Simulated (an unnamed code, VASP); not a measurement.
## Two plane-wave programs on Si4O

The input INCAR:

```
  ALGO = Normal
  DIPOL = 0.5 0.5 0.327
  EDIFF = 1E-7
  ENCUT = 520
  GGA = PE
  IDIPOL = 3
  ISIF = 2
  ISMEAR = 0
  ISPIN = 2
  IVDW = 12
  LASPH = T
  LCHARG = F
  LDIPOL = T
  LORBIT = 11
  LREAL = F
  LWAVE = F
  MAGMOM = 0 0 0 0 2
  NBANDS = 23
  NELM = 150
  PREC = Accurate
  SIGMA = 0.05
```

The input KPOINTS:

```
k-points
0
Gamma
  7 7 1
```

Contents of POSCAR:

```
Si4O
1.0
    3.8333442603      0.0000000000      0.0000000000
    0.0000000000      3.8333442603      0.0000000000
    0.0000000000      0.0000000000     21.1034818054
Si O
4 1
Direct
    0.0000000000      0.5000000000      0.1895421825
    0.0000000000      0.0000000000      0.2537634268
    0.5000000000      0.0000000000      0.3207061911
    0.5000000000      0.5000000000      0.3839879068
    0.5000000000      0.6250000000      0.4882361072
```

Input for the unnamed code:

```yaml
crystal:
  lattice:
    - [3.8333442603, 0.0, 0.0]
    - [0.0, 3.8333442603, 0.0]
    - [0.0, 0.0, 21.1034818054]
  atoms:
    - { symbol: Si, position: [0.0, 0.5, 0.1895421825] }
    - { symbol: Si, position: [0.0, 0.0, 0.2537634268] }
    - { symbol: Si, position: [0.5, 0.0, 0.3207061911] }
    - { symbol: Si, position: [0.5, 0.5, 0.3839879068] }
    - { symbol: O, position: [0.5, 0.625, 0.4882361072], spin: 2.0 }
basis:
  ecutwfc: 420
kpoints:
  mp_grid: { grid: [7, 7, 1] }
hamiltonian:
  xc: pbe
  pseudopotentials: { kind: paw, paw: { folder: soft_1 } }
  dispersion: d3bj
scf:
  occupations: { method: gaussian, width: 0.05 }
output:
  forces: true
  eigenvalues: true
  populations: true
magnetization:
  spin_polarized: true
efield:
  axis: 3
  dipole_correction: true
  ramp_width: 0.04
```

Alike in both runs: task single point; functional PBE; dispersion D3(BJ); k mesh 7 × 7 × 1; occupations gaussian, width 0.05 eV; collinear spin.

|  | VASP | unnamed code |
| --- | --- | --- |
| version | VASP 6.6.1 | unnamed code |
| potentials or method | VASP PAW PBE potentials, release 64 (Si, O) | scalar-relativistic, plane waves, PAW |
| plane-wave cutoff (eV) | 520 | 420 |
| valence electrons in the cell | 22 | 22 |

```tsv
	VASP	unnamed code	unnamed code less VASP
gap on the k mesh at the Fermi level (eV)	none	none	-
rms of the force components (eV/Å)	1.495	1.508	+0.0128
net moment per atom (μB)	0.18	0.18	-0.003
size of the moment on the site where the two differ most (μB)	0.77	0.88	+0.103
```

Site moments also hang on the region over which each program counts them. Atom by atom the forces differ by 0.013 eV/Å (rms over components). A gap of «none» marks a metal or a gap that the smearing closes.

Time and hardware:

|  | unnamed code | VASP |
| --- | --- | --- |
| wall time | 62 s | not given |
| run on | 1 thread | 1 core |
| processor | Arm Neoverse N1 | Intel Xeon 6975P-C |
| launch command | `dft run input.yaml --threads 1 --pin off --max-ram 3072MiB --backend cpu --events-out ev --progress --plain --runs-dir out` | `mpirun -np 1 vasp_std > vasp.out` |

Each time is that of a single run on a host shared with other jobs, which can slow it. A run may also have computed things that aren't shown. The unnamed code was a development build.
